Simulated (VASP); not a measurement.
The system is Si2Se.

```
Si Se
1.0
     5.27815    0.00000    0.00000
     0.00000    6.07716    0.00000
     0.00000    0.00000    2.96137
Si Se
4 2
Cartesian
  0.8535 2.2650 0.0000
  4.4247 3.8122 0.0000
  3.4926 0.7736 1.4807
  1.7856 5.3035 1.4807
  0.0000 0.0000 0.0000
  2.6391 3.0386 1.4807
```

The cell was generated, and may not be a known phase.

```yaml
Program: VASP 6.6.1
Task: relaxation of cell and atoms
Functional: PBE
Potentials_or_basis: VASP PAW PBE potentials, release 64 (Si, Se)
Cutoff: 600 eV
k_mesh: 4 × 4 × 6
Occupations: gaussian, width 0.1 eV
Spin: no spin polarisation
```

At the start: pressure 22.1 GPa; volume 15.83 Å³/atom.

Problem. How do energy, volume and symmetry change on relaxing?

Solution. Over 18 steps the energy falls by 305.2 meV/atom and the volume is 19.44 Å³/atom (+22.8 %); space group Pnnm (No. 58, to 0.1 Å) before and after.

Step by step:
```
step  energy change (eV)  largest force (eV/Å)  pressure (GPa)  volume (Å³)
   1              0.0000                0.3372           22.13        94.99
   2             -1.3463                0.2477           -2.84       128.33
   3             -1.4075                0.2381            0.45       120.11
   4             -1.4094                0.2373           -0.05       121.30
   5             -1.4978                0.0985           -0.19       121.93
   6             -1.6335                0.3120           -0.36       123.17
   7             -1.6387                0.4156           -0.21       123.40
   8             -1.6825                0.2790           -0.01       123.07
   9             -1.6926                0.2632            0.10       122.80
  10             -1.7250                0.2095           -0.46       123.12
  11             -1.7473                0.2236           -1.27       123.53
  12             -1.7664                0.2231           -1.00       122.25
  13             -1.8084                0.2427           -0.14       118.42
  14             -1.7295                0.3254            2.29       110.80
  15             -1.8124                0.2752            0.22       116.93
  16             -1.8244                0.1764            0.08       116.89
  17             -1.8304                0.0446           -0.09       116.82
  18             -1.8313                0.0169            0.11       116.61
```

Final structure:
```xyz
6
Lattice="4.9488 0.0000 0.0000 0.0000 7.2053 0.0000 0.0000 0.0000 3.2704" Properties=species:S:1:pos:R:3 pbc="T T T"
Si    0.6978    2.5843    3.2704
Si    4.2511    4.6209    0.0000
Si    3.1722    1.0183    1.6352
Si    1.7766    6.1870    1.6352
Se    0.0000    0.0000    0.0000
Se    2.4744    3.6026    1.6352
```

Caveat: the volume moved by over 15 % at a fixed basis, so the end points are rough.

Timing: the PBE cell relaxation behind this (6 atoms in its input) took 9.3 min of wall time on one MPI rank of AMD EPYC 9R14 (Zen 4). Launch command: `mpirun -np 1 vasp_std > vasp.out`. The host was shared, so the time is rough.
